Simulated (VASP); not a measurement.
# TePb (Immm) in VASP: notebook, part 2 of 2

VASP 6.6.1. The steps go on from the part before.

## 3. Relaxation of the atoms, PBEsol (strained cell)

Contents of INCAR:

```
PREC     = Accurate       # precision mode
ENCUT    = 450            # plane-wave cutoff, eV
EDIFF    = 1E-7           # SCF threshold, eV
ISMEAR   = 0              # smearing method
SIGMA    = 0.02           # smearing width, eV
LREAL    = False          # projectors in reciprocal space
LASPH    = True           # aspherical terms in the spheres
NELM     = 120            # most SCF steps
ALGO     = Normal         # electronic algorithm
ISIF     = 2              # what is computed and relaxed
LWAVE    = False          # write WAVECAR
LCHARG   = False          # write CHGCAR
GGA      = PS             # functional
IBRION   = 2              # ionic algorithm
NSW      = 60             # ionic steps
EDIFFG   = -0.002         # ionic threshold
GGA_COMPAT= False        
NELMIN   = 4
```

Contents of KPOINTS:

```
regular mesh
0
Gamma
  6 6 6
```

Contents of POSCAR:

```
TePb
1.0
   -0.0262100742      3.2159275046      3.2222347508
    3.2159275046     -0.0262100742      3.2222347508
    3.1897174304      3.1897174304      0.0000000000
Pb Te
1 1
Direct
    0.0000000000      0.0000000000      0.0000000000
    0.5000000000      0.5000000000      0.5000000000
```

Potentials or basis: VASP PAW PBE potentials, release 64 (Pb_d, Te).

On the command line:

```bash
> cat potpaw_PBE.64/Pb_d/POTCAR potpaw_PBE.64/Te/POTCAR > POTCAR
> mpirun -np 1 vasp_std > vasp.out
```

OUTCAR:

```text
PREC = Accurate
   ENCUT = 450
   EDIFF = 1E-7
   ISMEAR = 0
   LREAL = False
   LASPH = True
   NELM = 120
   ISIF = 2
   GGA = PS
   IBRION = 2
   NSW = 60
   EDIFFG = -0.002
   NELMIN = 4

 ion  position               nearest neighbor table
   1  0.000  0.000  0.000-   2 3.22   2 3.22   2 3.22   2 3.22   2 3.22   2 3.22
   2  0.500  0.500  0.500-   1 3.22   1 3.22   1 3.22   1 3.22   1 3.22   1 3.22

  LATTYP: Found a body centered orthorhombic cell.
 ALAT       =     4.5109416502
[... 602 lines left out ...]

  FORCE on cell =-STRESS in cart. coord.  units (eV):
  Direction    XX          YY          ZZ          XY          YZ          ZX
  --------------------------------------------------------------------------------------
  -------------------------------------------------------------------------------------
  Total        0.1054361      0.1054361      0.0039986      0.0999569      0.0000000      0.0000000
  in kB        2.5347147      2.5347147      0.0961265      2.4029934      0.0000000      0.0000000
  external PRESSURE =       1.7218520 kB  Pullay stress =       0.0000000 kB

 VOLUME and BASIS-vectors are now :
 -----------------------------------------------------------------------------
  energy-cutoff  :      450.00
  volume of cell :       66.65
      direct lattice vectors                 reciprocal lattice vectors
    -0.026210074  3.215927505  3.222234751    -0.154219242  0.154219242  0.155171810
     3.215927505 -0.026210074  3.222234751     0.154219242 -0.154219242  0.155171810
     3.189717430  3.189717430  0.000000000     0.156753697  0.156753697 -0.155171810

 POSITION                                       TOTAL-FORCE (eV/Angst)
 -----------------------------------------------------------------------------------
      0.00000      0.00000      0.00000         0.000000      0.000000     -0.000000
      3.18972      3.18972      3.22223         0.000000     -0.000000      0.000000
 -----------------------------------------------------------------------------------
    total drift:                                0.000000     -0.000000     -0.000000

  FREE ENERGIE OF THE ION-ELECTRON SYSTEM (eV)
  ---------------------------------------------------
  free  energy   TOTEN  =        -8.2590966289 eV

  energy  without entropy=       -8.2590966289  energy(sigma->0) =       -8.25909663

 reached required accuracy - stopping structural energy minimisation
```

OSZICAR:

```text
N       E                     dE             d eps       ncg     rms          rms(c)
DAV:   1     0.144055033238E+03    0.14406E+03   -0.86029E+03  1288   0.123E+03
DAV:   2     0.232240146668E+01   -0.14173E+03   -0.13897E+03  1336   0.325E+02
DAV:   3    -0.812110527144E+01   -0.10444E+02   -0.10347E+02  1780   0.944E+01
DAV:   4    -0.836753075769E+01   -0.24643E+00   -0.24633E+00  1492   0.177E+01
DAV:   5    -0.837549965366E+01   -0.79689E-02   -0.79688E-02  1738   0.279E+00    0.349E+00
DAV:   6    -0.826474627854E+01    0.11075E+00   -0.25639E-01  1756   0.447E+00    0.219E+00
DAV:   7    -0.825892282618E+01    0.58235E-02   -0.77590E-02  1654   0.175E+00    0.884E-01
DAV:   8    -0.825911634288E+01   -0.19352E-03   -0.85399E-03  1558   0.109E+00    0.142E-01
DAV:   9    -0.825909070960E+01    0.25633E-04   -0.90943E-04  1830   0.342E-01    0.399E-02
DAV:  10    -0.825909426623E+01   -0.35566E-05   -0.84885E-05  1432   0.895E-02    0.222E-02
DAV:  11    -0.825909697529E+01   -0.27091E-05   -0.22372E-05  1556   0.391E-02    0.138E-02
DAV:  12    -0.825909680690E+01    0.16839E-06   -0.16419E-06  1516   0.952E-03    0.821E-03
DAV:  13    -0.825909662374E+01    0.18316E-06   -0.12103E-07  1102   0.274E-03    0.315E-03
DAV:  14    -0.825909662887E+01   -0.51296E-08   -0.27544E-07  1000   0.557E-03
   1 F= -.82590966E+01 E0= -.82590966E+01  d E =-.825910E+01
```

CONTCAR:

```text
TePb
   1.00000000000000
    -0.0262100742000000    3.2159275046000002    3.2222347508000002
     3.2159275046000002   -0.0262100742000000    3.2222347508000002
     3.1897174304000000    3.1897174304000000    0.0000000000000000
  Pb              Te
     1     1
Direct
     0.0000000000000000    0.0000000000000000    0.0000000000000000
     0.5000000000000000    0.5000000000000000    0.5000000000000000

  0.00000000E+00  0.00000000E+00  0.00000000E+00
  0.00000000E+00  0.00000000E+00  0.00000000E+00
```

It took 30 s on 1 thread of Oxide Virtual Turin-like, shared host; peak memory 0.16 GiB.

What came out:

```
Free energy             : -8.2591 eV
Pressure after relaxing : 0.2 GPa
Band gap on the k mesh  : 0.56 eV (least direct gap 0.64 eV)
```

Final structure:
```
Pb Te
1.0
    -0.02621    3.21593    3.22223
     3.21593   -0.02621    3.22223
     3.18972    3.18972    0.00000
Pb Te
1 1
Cartesian
  0.0000 0.0000 0.0000
  3.1897 3.1897 3.2222
```

Caveat: the cell differs from its parent crystal (strained cell); the PAW data sets were made with another functional, which shifts forces and pressure a little; spin-orbit coupling is left out, which moves the levels of the heavy elements. A k mesh can miss the band edges.
